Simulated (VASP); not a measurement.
Here is a VASP 6.6.1 calculation.

Contents of INCAR:

```
SYSTEM = P
PREC = Accurate
ENCUT = 500
EDIFF = 1E-6
ISMEAR = -1
SIGMA = 0.05
LREAL = .FALSE.
LASPH = .TRUE.
NELM = 120
ALGO = Normal
ISIF = 2
LWAVE = .FALSE.
LCHARG = .FALSE.
GGA = PE
NBANDS = 8
GGA_COMPAT = .FALSE.
```

File KPOINTS:

```
Automatic mesh
0
G
  20 20 20
  0 0 0
```

The input POSCAR:

```
P
1.0
    0.0000000000      1.9381902623      1.9381902623
    1.9381902623      0.0000000000      1.9381902623
    1.9381902623      1.9381902623      0.0000000000
P
1
Direct
    0.0000000000      0.0000000000      0.0000000000
```

Potentials or basis: VASP PAW PBE potentials, release 64 (P).

Run with:

```console
$ cat potpaw_PBE.64/P/POTCAR > POTCAR
$ mpirun -np 1 vasp_std > vasp.out
```

(1) Predict the pressure.

(2) Estimate the band gap on the k mesh.

Answers

(1) -0.2 GPa.

(2) zero (an odd number of electrons rules out a gap without spin polarisation).

Caveat: an odd number of electrons without spin polarisation forces a metal; a magnetic or distorted state may lie lower.

Cost: the PBE single point behind this needed 20 s of wall time on one MPI rank of Intel Xeon 8481C. The host was shared with other jobs, which can slow a run.
